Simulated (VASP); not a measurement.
# AlN (F-43m) in VASP: further runs, part 2 of 2

VASP 6.6.1. Earlier steps stand in the parts before.

### Step 3. Single point, r2SCANh

The input, POSCAR:

```
AlN
1.0
    3.0886330000      0.0000000000      0.0000000000
    1.5443165000      2.6748346410      0.0000000000
    1.5443165000      0.8916115470      2.5218582842
Al N
1 1
Direct
    0.0000000000      0.0000000000      0.0000000000
    0.7500000000      0.7500000000      0.7500000000
```

The input, INCAR.step1:

```
SYSTEM = AlN
ALGO     = Normal         ! electronic algorithm
EDIFF    = 1E-5           ! SCF threshold, eV
ENCUT    = 580            ! plane-wave cutoff, eV
GGA      = PE             ! functional
GGA_COMPAT= .FALSE.      
ISIF     = 2              ! what is computed and relaxed
ISMEAR   = 0              ! smearing method
LASPH    = .TRUE.         ! aspherical terms in the spheres
LREAL    = .FALSE.        ! projectors in reciprocal space
LWAVE    = .TRUE.         ! write WAVECAR
NBANDS   = 11             ! bands
NELM     = 120            ! most SCF steps
PREC     = Accurate       ! precision mode
SIGMA    = 0.01           ! smearing width, eV
```

The input, INCAR.step2:

```
SYSTEM = AlN
AEXX     = 0.1            ! exact-exchange fraction
ALGO     = Normal         ! electronic algorithm
EDIFF    = 1E-6           ! SCF threshold, eV
ENCUT    = 580            ! plane-wave cutoff, eV
GGA_COMPAT= .FALSE.      
ISIF     = 2              ! what is computed and relaxed
ISMEAR   = 0              ! smearing method
ISTART   = 1            
LASPH    = .TRUE.         ! aspherical terms in the spheres
LCHARG   = .TRUE.         ! write CHGCAR
LELF     = .TRUE.         ! ELF
LHFCALC  = .TRUE.         ! exact exchange
LMIXTAU  = .TRUE.       
LREAL    = .FALSE.        ! projectors in reciprocal space
LVHAR    = .TRUE.       
LWAVE    = .FALSE.        ! write WAVECAR
METAGGA  = R2SCAN         ! meta-GGA
NBANDS   = 11             ! bands
NELM     = 120            ! most SCF steps
PREC     = Accurate       ! precision mode
PRECFOCK = Normal       
SIGMA    = 0.01           ! smearing width, eV
```

The input, KPOINTS:

```
k-points
0
G
  4 4 4
  0 0 0
```

Potentials or basis: VASP PAW PBE potentials, release 64 (Al, N).

Launch:

```bash
cat potpaw_PBE.64/Al/POTCAR potpaw_PBE.64/N/POTCAR > POTCAR
cp INCAR.step1 INCAR
mpirun -np 1 vasp_std > vasp.out
cp INCAR.step2 INCAR
mpirun -np 1 vasp_std > vasp.out
```

OUTCAR:

```text
SYSTEM = AlN
   AEXX = 0.1
   EDIFF = 1E-6
   ENCUT = 580
   ISIF = 2
   ISMEAR = 0
   ISTART = 1
   LASPH = .TRUE.
   LHFCALC = .TRUE.
   LREAL = .FALSE.
   METAGGA = R2SCAN
   NELM = 120
   PREC = Accurate
   PRECFOCK = Normal

 ion  position               nearest neighbor table
   1  0.000  0.000  0.000-   2 1.89   2 1.89   2 1.89   2 1.89
   2  0.750  0.750  0.750-   1 1.89   1 1.89   1 1.89   1 1.89

  LATTYP: Found a face centered cubic cell.
 ALAT       =     4.3679866778

  Lattice vectors:

 A1 = (   3.0886330000,   0.0000000000,   0.0000000000)
 A2 = (   1.5443165000,   2.6748346410,   0.0000000000)
 A3 = (   1.5443165000,   0.8916115470,   2.5218582842)

Analysis of symmetry for initial positions (statically):
=====================================================================
 Subroutine PRICEL returns:
 Original cell was already a primitive cell.

 Routine SETGRP: Setting up the symmetry group for a
 face centered cubic supercell.

 Subroutine GETGRP returns: Found 24 space group operations
 (whereof 24 operations were pure point group operations)
 out of a pool of 48 trial point group operations.

The static configuration has the point symmetry T_d .

Analysis of symmetry for dynamics (positions and initial velocities):
=====================================================================
 Subroutine PRICEL returns:
 Original cell was already a primitive cell.

 Routine SETGRP: Setting up the symmetry group for a
 face centered cubic supercell.

 Subroutine GETGRP returns: Found 24 space group operations
 (whereof 24 operations were pure point group operations)
 out of a pool of 48 trial point group operations.

The dynamic configuration has the point symmetry T_d .

 Subroutine INISYM returns: Found 24 space group operations
 (whereof 24 operations are pure point group operations),
 and found     1 'primitive' translations

----------------------------------------------------------------------------------------

                                     Primitive cell

  volume of cell :      20.8345

  direct lattice vectors                    reciprocal lattice vectors
     3.088633000  0.000000000  0.000000000     0.323767829 -0.186927443 -0.132177663
     1.544316500  2.674834641  0.000000000     0.000000000  0.373854886 -0.132177663
     1.544316500  0.891611547  2.521858284     0.000000000  0.000000000  0.396532988

  length of vectors
     3.088633000  3.088633000  3.088633000     0.396532988  0.396532988  0.396532988

  position of ions in fractional coordinates (direct lattice)
     0.000000000  0.000000000  0.000000000
     0.750000000  0.750000000  0.750000000

  ion indices of the primitive-cell ions
   primitive index   ion index
                 1           1
                 2           2

----------------------------------------------------------------------------------------

 KPOINTS: k-points

Automatic generation of k-mesh.
 Grid dimensions read from file:
 generate k-points for:    4    4    4

 Generating k-lattice:
[... 28 lines left out ...]
   number of dos      NEDOS =    301   number of ions     NIONS =      2
   total plane-waves  NPLWV =  13824
   dimension x,y,z NGX =    24 NGY =   24 NGZ =   24
   dimension x,y,z NGXF=    48 NGYF=   48 NGZF=   48
   ions per type =               1   1
   NGX,Y,Z   is equivalent  to a cutoff of  12.92, 12.92, 12.92 a.u.
   NGXF,Y,Z  is equivalent  to a cutoff of  25.84, 25.84, 25.84 a.u.
 SYSTEM =  AlN
   PREC   = accura    normal or accurate (medium, high low for compatibility)
   ISTART =      1    job   : 0-new  1-cont  2-samecut
   ICHARG =      0    charge: 1-file 2-atom 10-const
   ISPIN  =      1    spin polarized calculation?
   LNONCOLLINEAR =      F non collinear calculations
   LSORBIT =      F    spin-orbit coupling
   LASPH  =      T    aspherical Exc in radial PAW
   ENCUT  =  580.0 eV  42.63 Ry    6.53 a.u.   6.07  6.07  6.07*2*pi/ulx,y,z
   NELM   =    120;   NELMIN=  2; NELMDL=  0     # of ELM steps
   EDIFF  = 0.1E-05   stopping-criterion for ELM
   LREAL  =      F    real-space projection
   EDIFFG = 0.1E-04   stopping-criterion for IOM
   NSW    =      0    number of steps for IOM
   IBRION =     -1    ionic relax: 0-MD 1-quasi-New 2-CG
   NFREE  =      0    steps in history (QN), initial steepest desc. (CG)
   ISIF   =      2    stress and relaxation
   ISYM   =      3    0-nonsym 1-usesym 2-fastsym
   POTIM  = 0.5000    time-step for ionic-motion
   TEBEG  =    0.0;   TEEND  =   0.0 temperature during run
   PSTRESS=    0.0 pullay stress
   NELECT =       8.0000    total number of electrons
   NUPDOWN=      -1.0000    fix difference up-down
   EMIN   =  10.00;   EMAX   =-10.00  energy-range for DOS
   EFERMI =   0.00;   METHOD = LEGACY
   ISMEAR =     0;   SIGMA  =   0.01  broadening in eV -4-tet -1-fermi 0-gaus
   EFERMI_NEDOS =   21; number of points for ismear=-14 and -15
   IALGO  =     38    algorithm
   IMIX   =      1    mixing-type and parameters
     AMIX     =   0.40;   BMIX     =  1.00
     AMIX_MAG =   1.60;   BMIX_MAG =  1.00
  volume/ion in A,a.u.               =      10.42        70.30
  Fermi-wavevector in a.u.,A,eV,Ry     =   1.189899  2.248584 19.263947  1.415860
  Thomas-Fermi vector in A             =   2.325996
   LORBIT       =      0    0 simple, 1 ext, 2 COOP (PROOUT), +10 PAW based schemes
   METAGGA = R2SCAN    functional components
   LHFCALC =     T    Hartree Fock is set to
   PRECFOCK=normal    Normal, Fast or Accurate (Low or Medium for compatibility)
   ENCUT4O =  -1.0   cutoff for four orbital integrals eV
   NKREDX  =     1    reduce k-point grid by
   NKREDY  =     1    reduce k-point grid by
   NKREDZ  =     1    reduce k-point grid by
   AEXX    =    0.1000 exact exchange contribution
   HFSCREEN=    0.0000 screening length (either q_TF or 0.3 A-1)
   HFSCREENC=   0.0000 screening length for correlation (either q_TF or 0.3 A-1)
   ENCUTFOCK=  -1.0 apply spherical cutoff to Coloumb kernel
   IVDW    =     0    specifies the selected vdW correction
   LEPSILON=     F    determine dielectric tensor
   LRPA    =     F    only Hartree local field effects (RPA)
 non-spin polarized calculation
 Gauss-broadening in eV      SIGMA  =   0.01
  energy-cutoff  :      580.00
  volume of cell :       20.83
 maximum number of plane-waves:       684
  NGX = 20; NGY = 20; NGZ = 20

 number of electron       8.0000000 magnetization

 Free energy of the ion-electron system (eV)
  ---------------------------------------------------
  ext. energy  EPLUGINS =         0.00000000
  ---------------------------------------------------
  free energy    TOTEN  =       -20.10035118 eV

  energy without entropy =      -20.10035118  energy(sigma->0) =      -20.10035118

 E-fermi :   5.3114     XC(G=0): -10.4030

 val. band max:        5.2243980982   @ k =   0.0000   0.0000   0.0000
 cond. band min:       9.8671288140   @ k =   0.5000   0.5000  -0.0000
 fundamental gap:      4.6427307159
 Fermi energy:         5.3114201038

 k-point     1 :       0.0000    0.0000    0.0000
  band No.  band energies     occupation
      1     -11.0049      2.00000
      2       5.2244      2.00000
      3       5.2244      2.00000
      4       5.2244      2.00000
      5      10.8707      0.00000
      6      19.5851      0.00000
      7      19.5851      0.00000
      8      19.5851      0.00000
      9      24.7082      0.00000
     10      24.7082      0.00000
     11      26.3672      0.00000
[... 85 lines left out ...]
 k-point     8 :      -0.2500    0.5000    0.2500
  band No.  band energies     occupation
      1      -8.2265      2.00000
      2       1.3062      2.00000
      3       1.6122      2.00000
      4       2.4668      2.00000
      5      12.7089      0.00000
      6      18.4272      0.00000
      7      18.9672      0.00000
      8      19.4523      0.00000
      9      24.6870      0.00000
     10      26.2647      0.00000
     11      32.7875      0.00000

------------------------ aborting loop because EDIFF is reached ----------------------------------------

  FORCE on cell =-STRESS in cart. coord.  units (eV):
  Direction    XX          YY          ZZ          XY          YZ          ZX
  --------------------------------------------------------------------------------------
  -------------------------------------------------------------------------------------
  Total       -0.1638418     -0.1638418     -0.1638418      0.0000000     -0.0000000     -0.0000000
  in kB      -12.5994466    -12.5994466    -12.5994466      0.0000000     -0.0000000     -0.0000000
  external PRESSURE =     -12.5994466 kB  Pullay stress =       0.0000000 kB

 VOLUME and BASIS-vectors are now :
 -----------------------------------------------------------------------------
  energy-cutoff  :      580.00
  volume of cell :       20.83
      direct lattice vectors                 reciprocal lattice vectors
     3.088633000  0.000000000  0.000000000     0.323767829 -0.186927443 -0.132177663
     1.544316500  2.674834641  0.000000000     0.000000000  0.373854886 -0.132177663
     1.544316500  0.891611547  2.521858284     0.000000000  0.000000000  0.396532988

 POSITION                                       TOTAL-FORCE (eV/Angst)
 -----------------------------------------------------------------------------------
      0.00000      0.00000      0.00000        -0.000000      0.000000     -0.000000
      4.63295      2.67483      1.89139         0.000000     -0.000000      0.000000
 -----------------------------------------------------------------------------------
    total drift:                                0.000001     -0.000000      0.000000

  FREE ENERGIE OF THE ION-ELECTRON SYSTEM (eV)
  ---------------------------------------------------
  free  energy   TOTEN  =       -20.1003511830 eV

  energy  without entropy=      -20.1003511830  energy(sigma->0) =      -20.10035118
```

Wall time 2.1 min (1 thread of Intel Xeon 8481C, shared host); peak memory 0.15 GiB.

What came out:

| Quantity | Value |
| --- | --- |
| Free energy | -20.1004 eV |
| Pressure | -1.3 GPa |
| Band gap on the k mesh | 4.64 eV (least direct gap 5.65 eV) |

Caveat: the k points lie up to 0.62 Å⁻¹ apart; the PAW data sets were made with another functional, which shifts forces and pressure a little.
